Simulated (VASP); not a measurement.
# Cd15S16 (a cell with a defect) in VASP: notebook, part 2 of 2

VASP 6.6.1. The steps go on from the part before.

## Step 3: Single point, PBE

Contents of INCAR:

```
SYSTEM = Cd15S16
PREC     = Accurate       ! precision mode
ENCUT    = 400            ! plane-wave cutoff, eV
EDIFF    = 1E-6           ! SCF threshold, eV
ISMEAR   = -1             ! smearing method
SIGMA    = 0.01           ! smearing width, eV
LREAL    = Auto         
LASPH    = .TRUE.         ! aspherical terms in the spheres
NELM     = 120            ! most SCF steps
ALGO     = Normal         ! electronic algorithm
ISIF     = 2              ! what is computed and relaxed
LWAVE    = .FALSE.        ! write WAVECAR
LCHARG   = .TRUE.         ! write CHGCAR
GGA      = PE             ! functional
LELF     = .TRUE.         ! ELF
LVHAR    = .TRUE.       
NBANDS   = 159            ! bands
NELECT   = 278.0        
GGA_COMPAT= .FALSE.
```

Contents of KPOINTS:

```
Automatic mesh
0
G
  1 1 1
  0 0 0
```

Contents of POSCAR:

```
Cd15S16
1.0
    8.3277842455     -0.0000000618      0.0000000000
   -4.1638920693      7.2120727447      0.0000000000
    0.0000000000      0.0000000000     13.5350132800
Cd S
15 16
Direct
    0.3313172715      0.1657847166      0.2647032732
    0.1655555487      0.3314539962      0.0021046371
    0.3518120947      0.1760346574      0.7448630129
    0.1594340354      0.3190484095      0.4970764156
    0.3330579226      0.6667523134      0.2555934485
    0.1654464937      0.8343767722      0.0020612918
    0.3330871663      0.6667153661      0.7470154966
    0.1591715953      0.8405439494      0.4970960104
    0.8340513360      0.1658693172      0.2646632819
    0.6665050234      0.3334360580      0.0069348910
    0.8238830911      0.1760791190      0.7448789303
    0.8339478558      0.6686306523      0.2646558751
    0.6683363667      0.8344184834      0.0020522968
    0.8237424330      0.6480747975      0.7448742868
    0.6808163414      0.8407289529      0.4970790576
    0.3457207848      0.1729160162      0.4454377922
    0.1658182319      0.3320098326      0.1869980781
    0.3351144667      0.1677068419      0.9340400998
    0.1659360845      0.3321929922      0.6871953196
    0.3331009459      0.6667534969      0.4386153692
    0.1656663493      0.8340853153      0.1869682351
    0.3330670187      0.6667130112      0.9355434328
    0.1658122120      0.8339701850      0.6872153249
    0.8270505832      0.1731293788      0.4454024363
    0.6664651154      0.3334551892      0.1910169958
    0.8322361797      0.1677706770      0.9340546193
    0.6665090516      0.3333986372      0.6649393848
    0.8267934953      0.6543269567      0.4453899897
    0.6677604499      0.8341728392      0.1869556163
    0.8321024750      0.6648314920      0.9340486916
    0.6676414311      0.8340301340      0.6872014782
```

Potentials or basis: VASP PAW PBE potentials, release 64 (Cd, S).

The run is started by

```sh
$ cat potpaw_PBE.64/Cd/POTCAR potpaw_PBE.64/S/POTCAR > POTCAR
$ mpirun -np 1 vasp_gam > vasp.out
```

OUTCAR:

```text
SYSTEM = Cd15S16
   PREC = Accurate
   ENCUT = 400
   EDIFF = 1E-6
   ISMEAR = -1
   LREAL = Auto
   LASPH = .TRUE.
   NELM = 120
   ISIF = 2
   GGA = PE
   NELECT = 278.0

 ion  position               nearest neighbor table
   1  0.331  0.166  0.265-  16 2.45  21 2.61  17 2.61  25 2.61
   2  0.166  0.331  0.002-  17 2.50  18 2.57  26 2.57  22 2.58
   3  0.352  0.176  0.745-  27 2.51  18 2.56  19 2.59  23 2.59
   4  0.159  0.319  0.497-  24 2.50  16 2.50  19 2.58  20 2.63
   5  0.333  0.667  0.256-  20 2.48  29 2.59  17 2.59  21 2.59
   6  0.165  0.834  0.002-  21 2.50  18 2.57  30 2.57  22 2.58
   7  0.333  0.667  0.747-  23 2.54  19 2.54  31 2.55  22 2.55
   8  0.159  0.841  0.497-  16 2.50  28 2.50  23 2.58  20 2.63
[... 411 lines left out ...]
  in kB       54.4006647     54.4018938     30.6283751      0.0004919      0.0003440     -0.0031931
  external PRESSURE =      46.4769779 kB  Pullay stress =       0.0000000 kB

 VOLUME and BASIS-vectors are now :
 -----------------------------------------------------------------------------
  energy-cutoff  :      400.00
  volume of cell :      812.92
      direct lattice vectors                 reciprocal lattice vectors
     8.327784246 -0.000000062  0.000000000     0.120079961  0.069328196  0.000000000
    -4.163892069  7.212072745  0.000000000     0.000000001  0.138656395  0.000000000
     0.000000000  0.000000000 13.535013280     0.000000000  0.000000000  0.073882454

 POSITION                                       TOTAL-FORCE (eV/Angst)
 -----------------------------------------------------------------------------------
      2.06883      1.19565      3.58276        -0.003768     -0.001824     -0.015283
     -0.00143      2.39047      0.02849         0.000066      0.000160     -0.003102
      2.19683      1.26957     10.08173         0.000593      0.000120      0.002014
     -0.00075      2.30100      6.72794        -0.000377      0.000602     -0.004976
     -0.00265      4.80867      3.45946        -0.002009      0.000524     -0.010627
     -2.09645      6.01759      0.02790        -0.000584      0.000391     -0.002333
[... 23 lines left out ...]
      4.16128      4.79481     12.64236         0.000101      0.000776     -0.003643
      2.08716      6.01509      9.30128         0.006379      0.003707      0.002416
 -----------------------------------------------------------------------------------
    total drift:                                0.000968     -0.000204     -0.007299

  FREE ENERGIE OF THE ION-ELECTRON SYSTEM (eV)
  ---------------------------------------------------
  free  energy   TOTEN  =       -84.8495418558 eV

  energy  without entropy=      -84.8495418558  energy(sigma->0) =      -84.84954186
```

stdout:

```text
POSCAR found type information on POSCAR CdS
 POSCAR found :  2 types and      31 ions
 scaLAPACK will be used
 LDA part: xc-table for (Slater+PW92), standard interpolation
 POSCAR, INCAR and KPOINTS ok, starting setup
 FFT: planning ... GRIDC
 FFT: planning ... GRID_SOFT
 FFT: planning ... GRID
 WAVECAR not read
 entering main loop
 the old and the new charge density differ
 old charge density:   276.00000 new  278.00000
    0.303E+01
```

Run time: 3.9 min. Hardware: 1 thread of Intel Xeon 8481C, shared host; peak memory 0.54 GiB.

What came out:

- Free energy: -84.8495 eV
- Largest force: 0.065 eV/Å

Forces in eV/Å, atoms in the order of the input:
```
Cd  -0.004 -0.002 -0.015
Cd   0.000  0.000 -0.003
Cd   0.001  0.000  0.002
Cd   0.000  0.001 -0.005
Cd  -0.002  0.001 -0.011
Cd  -0.001  0.000 -0.002
Cd   0.002  0.000  0.002
Cd   0.002 -0.001 -0.005
Cd   0.003 -0.001 -0.015
Cd  -0.001  0.001 -0.005
Cd  -0.001  0.001  0.001
Cd   0.000  0.004 -0.015
Cd   0.001  0.000 -0.002
Cd   0.000 -0.001  0.002
Cd   0.000 -0.001 -0.005
S    0.048  0.029  0.033
S    0.000 -0.003  0.003
S    0.000 -0.001 -0.004
S   -0.001 -0.008  0.002
S    0.000  0.000  0.025
S   -0.002  0.002  0.003
S    0.000  0.000 -0.001
S   -0.007  0.004  0.002
S   -0.049  0.028  0.033
S    0.000  0.000  0.003
S    0.001 -0.001 -0.004
S    0.000  0.000 -0.054
S    0.000 -0.056  0.033
S    0.003  0.001  0.003
S    0.000  0.001 -0.004
S    0.006  0.004  0.002
```

Caveat: the k points lie up to 0.87 Å⁻¹ apart, too coarse for converged energies, forces and pressures; the cell carries a net charge on a neutralising background, which shifts energy and pressure; the cell is charged against a uniform background, so pressure and absolute levels hang on convention.
